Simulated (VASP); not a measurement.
Here is a VASP 6.6.1 calculation.

File INCAR:

```
SYSTEM = SnS2
PREC = Accurate ; ENCUT = 400
EDIFF = 1E-6 ; ISMEAR = 0
SIGMA = 0.04 ; LREAL = .False.
LASPH = .True. ; NELM = 120
ALGO = Normal ; ISIF = 2
LWAVE = .False. ; LCHARG = .True.
LDIPOL = .True. ; IDIPOL = 3
DIPOL = 0.5 0.5 0.373 ; GGA = PE
IVDW = 13 ; LELF = .True.
LVHAR = .True. ; LVACPOTAV = .True.
NBANDS = 20 ; GGA_COMPAT = .False.
NELMDL = -8
```

The input KPOINTS:

```
regular mesh
0
Gamma
  12 12 1
  0 0 0
```

POSCAR

```
SnS2
1.0
    3.7126624175      0.0000000000      0.0000000000
   -1.8563312088      3.2152599692      0.0000000000
    0.0000000000      0.0000000000     24.3200000000
S Sn
2 1
Direct
    0.3333333333      0.6666666667      0.3127151064
    0.6666666667      0.3333333333      0.4331902560
    0.0000000000      0.0000000000      0.3729683190
```

Potentials or basis: VASP PAW PBE potentials, release 64 (S, Sn_d).

Command:

```console
$ cat potpaw_PBE.64/S/POTCAR potpaw_PBE.64/Sn_d/POTCAR > POTCAR
$ mpirun -np 1 vasp_std > vasp.out
```

Question: Estimate the largest force.

Answer: 0.008 eV/Å.

Question: Predict the band gap on the k mesh.

Answer: 1.61 eV (least direct gap 1.83 eV).

Forces in eV/Å, atoms in the order of the input:
```
S    0.000  0.000  0.008
S    0.000  0.000 -0.001
Sn   0.000  0.000 -0.007
```

Caveat: spin-orbit coupling is left out, which moves the levels of the heavy elements.

Cost: the PBE+D4 single point behind this (3 atoms in its input) took 2.9 min on one MPI rank of Intel Xeon 8481C. The host was shared with other jobs.
